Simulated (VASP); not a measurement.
MgS, 4 atoms in the cell. The structure is cubic, space group F-43m (No. 216). Conventional cell: a = 5.652 Å, b = 5.652 Å, c = 5.652 Å, α = 90.00°, β = 90.00°, γ = 90.00°. Mg (site symmetry -43m) has 4 S at 2.45 Å within 3.2 Å. Within 3.2 Å of S (site symmetry -43m) lie 4 Mg at 2.45 Å. 

* Program: VASP 6.6.1
* Task: single point
* Functional: PBEsol
* Potentials or basis: VASP PAW PBE potentials, release 64 (Mg, S)
* Cutoff: 600 eV
* k mesh: 4 × 4 × 4
* Occupations: gaussian, width 0.1 eV
* Spin: no spin polarisation
* Dipole correction: no
* Further INCAR settings: ALGO = Normal; EDIFF = 1e-06; NBANDS = 16

Potentials or basis: VASP PAW PBE potentials, release 64 (Mg, S).

Run with:

```bash
$ cat potpaw_PBE.64/Mg/POTCAR potpaw_PBE.64/S/POTCAR > POTCAR
$ mpirun -np 1 vasp_std > vasp.out
```

Hardware: 1 thread of Intel(R) Xeon(R) Processor (Emerald Rapids), on a shared host.

Task: How long does it take, and how much memory?

Result: Wall time 23 s on 1 thread of Intel(R) Xeon(R) Processor (Emerald Rapids) (shared host), peak memory 0.22 GiB. Counts: scf iterations 13, k points 18.
